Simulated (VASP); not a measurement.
# Ti3Al (Pm) in VASP: single point with PBE

Aim: the single point of Ti3Al with PBE.

All numbers are computed with VASP 6.6.1; they aren't measurements. Logs are shortened: lines on timing, memory, paths and dates and some standing lists are left out, and cuts for length are marked.

## (1) The cell of the first run

It takes space group Pm (No. 6, monoclinic). The conventional cell has a = 2.930 Å, b = 9.232 Å, c = 2.930 Å, α = 90.00°, β = 120.00°, γ = 90.00°. Ti (site symmetry m) has 12 Ti at 2.77 to 3.07 Å within 3.6 Å. Ti (site symmetry 1) has 9 Ti at 2.77 to 3.07 Å and 3 Al at 2.82 to 2.89 Å within 3.6 Å. Within 3.7 Å of Al (site symmetry m) lie 6 Ti at 2.82 to 2.89 Å and 6 Al at 2.93 Å.

## (2) Single point, PBE (atoms displaced along several vibrational modes)

The input, INCAR:

```
ALGO = Fast ; EDIFF = 1E-6
ENCUT = 520 ; GGA = PE
ISIF = 2 ; ISMEAR = 0
LASPH = T ; LCHARG = F
LREAL = F ; LWAVE = F
NBANDS = 28 ; NELM = 60
PREC = Accurate ; SIGMA = 0.15
```

The input, KPOINTS:

```
k-points
0
Gamma
  15 15 6
```

The input, POSCAR:

```
Ti3Al
1.0
    2.9297375378      0.0000000000      0.0000000000
   -1.4648687689      2.5372271341      0.0000000000
    0.0000000000      0.0000000000      9.2315308735
Ti Al
3 1
Direct
    0.5675562953      0.2889147638      0.0000000000
    0.3646262262      0.6806912891      0.7504575700
    0.3646262262      0.6806912891      0.2495424300
    0.7314636516      0.3623735775      0.5000000000
```

Potentials or basis: VASP PAW PBE potentials, release 64 (Ti_sv, Al).

Launch:

```sh
$ cat potpaw_PBE.64/Ti_sv/POTCAR potpaw_PBE.64/Al/POTCAR > POTCAR
$ mpirun -np 1 vasp_std > vasp.out
```

OUTCAR:

```text
EDIFF = 1E-6
   ENCUT = 520
   GGA = PE
   ISIF = 2
   ISMEAR = 0
   LASPH = T
   LREAL = F
   NELM = 60
   PREC = Accurate

 ion  position               nearest neighbor table
   1  0.568  0.289  0.000-   2 2.77   3 2.77   2 2.79   3 2.79
   2  0.365  0.681  0.750-   1 2.77   1 2.79   4 2.82   4 2.89   4 2.89
   3  0.365  0.681  0.250-   1 2.77   1 2.79   4 2.82   4 2.89   4 2.89
   4  0.731  0.362  0.500-   2 2.82   3 2.82   2 2.89   3 2.89   2 2.89   3 2.89

  LATTYP: Found a hexagonal cell.
 ALAT       =     2.9297375378
 C/A-ratio  =     3.1509753875

  Lattice vectors:

 A1 = (   2.9297375378,   0.0000000000,   0.0000000000)
 A2 = (  -1.4648687689,   2.5372271341,   0.0000000000)
 A3 = (   0.0000000000,   0.0000000000,   9.2315308735)

Analysis of symmetry for initial positions (statically):
=====================================================================
 Subroutine PRICEL returns:
 Original cell was already a primitive cell.

 Routine SETGRP: Setting up the symmetry group for a
 hexagonal supercell.

 Subroutine GETGRP returns: Found  2 space group operations
 (whereof  2 operations were pure point group operations)
 out of a pool of 24 trial point group operations.

The static configuration has the point symmetry C_1h.

Analysis of symmetry for dynamics (positions and initial velocities):
=====================================================================
 Subroutine PRICEL returns:
 Original cell was already a primitive cell.

 Routine SETGRP: Setting up the symmetry group for a
 hexagonal supercell.

 Subroutine GETGRP returns: Found  2 space group operations
 (whereof  2 operations were pure point group operations)
 out of a pool of 24 trial point group operations.

The dynamic configuration has the point symmetry C_1h.

 Subroutine INISYM returns: Found  2 space group operations
 (whereof  2 operations are pure point group operations),
 and found     1 'primitive' translations

----------------------------------------------------------------------------------------

                                     Primitive cell

  volume of cell :      68.6218
[... 87 lines left out ...]
   ISPIN  =      1    spin polarized calculation?
   LNONCOLLINEAR =      F non collinear calculations
   LSORBIT =      F    spin-orbit coupling
   LASPH  =      T    aspherical Exc in radial PAW
   ENCUT  =  520.0 eV  38.22 Ry    6.18 a.u.   5.45  5.45 17.16*2*pi/ulx,y,z
   NELM   =     60;   NELMIN=  2; NELMDL= -5     # of ELM steps
   EDIFF  = 0.1E-05   stopping-criterion for ELM
   LREAL  =      F    real-space projection
   EDIFFG = 0.1E-04   stopping-criterion for IOM
   NSW    =      0    number of steps for IOM
   IBRION =     -1    ionic relax: 0-MD 1-quasi-New 2-CG
   NFREE  =      0    steps in history (QN), initial steepest desc. (CG)
   ISIF   =      2    stress and relaxation
   ISYM   =      2    0-nonsym 1-usesym 2-fastsym
   POTIM  = 0.5000    time-step for ionic-motion
   TEBEG  =    0.0;   TEEND  =   0.0 temperature during run
   PSTRESS=    0.0 pullay stress
   NELECT =      39.0000    total number of electrons
   NUPDOWN=      -1.0000    fix difference up-down
   EMIN   =  10.00;   EMAX   =-10.00  energy-range for DOS
   EFERMI =   0.00;   METHOD = LEGACY
   ISMEAR =     0;   SIGMA  =   0.15  broadening in eV -4-tet -1-fermi 0-gaus
   EFERMI_NEDOS =   21; number of points for ismear=-14 and -15
   IALGO  =     68    algorithm
   IMIX   =      4    mixing-type and parameters
     AMIX     =   0.40;   BMIX     =  1.00
     AMIX_MAG =   1.60;   BMIX_MAG =  1.00
  volume/ion in A,a.u.               =      17.16       115.77
  Fermi-wavevector in a.u.,A,eV,Ry     =   1.356050  2.562563 25.019375  1.838872
  Thomas-Fermi vector in A             =   2.483086
   LORBIT       =      0    0 simple, 1 ext, 2 COOP (PROOUT), +10 PAW based schemes
   GGA     = PE    functional components
   LHFCALC =     F    Hartree Fock is set to
   AEXX    =    0.0000 exact exchange contribution
   IVDW    =     0    specifies the selected vdW correction
   LEPSILON=     F    determine dielectric tensor
   LRPA    =     F    only Hartree local field effects (RPA)
 non-spin polarized calculation
 RMM-DIIS sequential band-by-band and
 Gauss-broadening in eV      SIGMA  =   0.15
  energy-cutoff  :      520.00
  volume of cell :       68.62
 maximum number of plane-waves:      1907
 NGX is ok and might be reduce to    24

 number of electron      38.9999992 magnetization

 Free energy of the ion-electron system (eV)
  ---------------------------------------------------
  ext. energy  EPLUGINS =         0.00000000
  ---------------------------------------------------
  free energy    TOTEN  =       -27.71472277 eV

  energy without entropy =      -27.66832377  energy(sigma->0) =      -27.69152327

 E-fermi :   7.9409     XC(G=0): -11.1824

 val. band max:        7.9386372253   @ k =   0.4667   0.3333   0.5000
 cond. band min:       7.9465612264   @ k =   0.2667   0.0667   0.5000
 fundamental gap:      0.0079240011
 Fermi energy:         7.9409362838

 k-point     1 :       0.0000    0.0000    0.0000
  band No.  band energies     occupation
      1     -48.7485      2.00000
      2     -48.7151      2.00000
      3     -48.6220      2.00000
      4     -25.2668      2.00000
      5     -25.0279      2.00000
      6     -24.7180      2.00000
[... 733 lines left out ...]
     27      10.3230      0.00000
     28      10.5295      0.00000

 [... further k-points ...]

------------------------ aborting loop because EDIFF is reached ----------------------------------------

  FORCE on cell =-STRESS in cart. coord.  units (eV):
  Direction    XX          YY          ZZ          XY          YZ          ZX
  --------------------------------------------------------------------------------------
  -------------------------------------------------------------------------------------
  Total       -0.4363856      0.0115584      0.0787273     -0.4884098      0.0000000      0.0000000
  in kB      -10.1887091      0.2698649      1.8381215    -11.4033684      0.0000000      0.0000000
  external PRESSURE =      -2.6935743 kB  Pullay stress =       0.0000000 kB

 VOLUME and BASIS-vectors are now :
 -----------------------------------------------------------------------------
  energy-cutoff  :      520.00
  volume of cell :       68.62
      direct lattice vectors                 reciprocal lattice vectors
     2.929737538  0.000000000  0.000000000     0.341327504  0.197065526  0.000000000
    -1.464868769  2.537227134  0.000000000     0.000000000  0.394131052  0.000000000
     0.000000000  0.000000000  9.231530874     0.000000000  0.000000000  0.108324395

 POSITION                                       TOTAL-FORCE (eV/Angst)
 -----------------------------------------------------------------------------------
      1.23957      0.73304      0.00000         0.350088      0.159413      0.000000
      0.07114      1.72707      6.92787        -0.090977     -0.034860     -0.011755
      0.07114      1.72707      2.30366        -0.090977     -0.034860      0.011755
      1.61217      0.91942      4.61577        -0.168135     -0.089692      0.000000
 -----------------------------------------------------------------------------------
    total drift:                               -0.000221     -0.000084      0.000000

  FREE ENERGIE OF THE ION-ELECTRON SYSTEM (eV)
  ---------------------------------------------------
  free  energy   TOTEN  =       -27.7147227655 eV

  energy  without entropy=      -27.6683237735  energy(sigma->0) =      -27.69152327
```

Wall time 23 min (1 thread of Intel Xeon 6975P-C (Granite Rapids), shared host); peak memory 0.75 GiB.

Results:

- Free energy: -27.7147 eV
- Pressure: -0.3 GPa
- Largest force: 0.385 eV/Å
- Band gap on the k mesh: zero (an odd number of electrons rules out a gap without spin polarisation)

Forces on the atoms (eV/Å):
```
Ti   0.350  0.159  0.000
Ti  -0.091 -0.035 -0.012
Ti  -0.091 -0.035  0.012
Al  -0.168 -0.090  0.000
```

Stress tensor (GPa, compression positive):
```
-1.02 -1.14  0.00
-1.14  0.03  0.00
 0.00  0.00  0.18
```

Caveat: the cell differs from its parent crystal (atoms displaced along several vibrational modes).
